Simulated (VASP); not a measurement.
The system is YN.

```
Y N
1.0
     0.00000    2.64799    2.64799
     2.64799    0.00000    2.64799
     2.64799    2.64799    0.00000
Y N
1 1
Direct
  0.00000 0.00000 0.00000
  0.75000 0.75000 0.75000
```

Base run:

* Program: VASP 6.6.1
* Functional: PBE
* Potentials or basis: VASP PAW PBE potentials, release 64 (Y_sv, N)
* Cutoff: 600 eV
* k mesh: 6 × 6 × 6
* Occupations: tetrahedron
* Spin: no spin polarisation

Its results: band gap on the k mesh 2.03 eV (least direct gap 2.23 eV); pressure -1.3 GPa.

Task: The run is repeated on the same cell with these changes: functional from PBE to revPBE; occupations from tetrahedron to fermi-dirac, width 0.1 eV. What comes out?

Result: Band gap on the k mesh 2.10 eV (least direct gap 2.30 eV); pressure 0.4 GPa.

Caveats: the PAW data sets were made with another functional, which shifts forces and pressure a little (at least some runs).

A k mesh can miss the band edges.

Wall times with 2 atoms in the input: revPBE single point, 20 s; PBE single point, 22 s. They ran on one MPI rank of AMD EPYC 7R43 (Zen 3). Launch command: `mpirun -np 1 vasp_std > vasp.out`. The times give a sense of scale, and aren't a controlled comparison. The hosts were shared with other jobs.
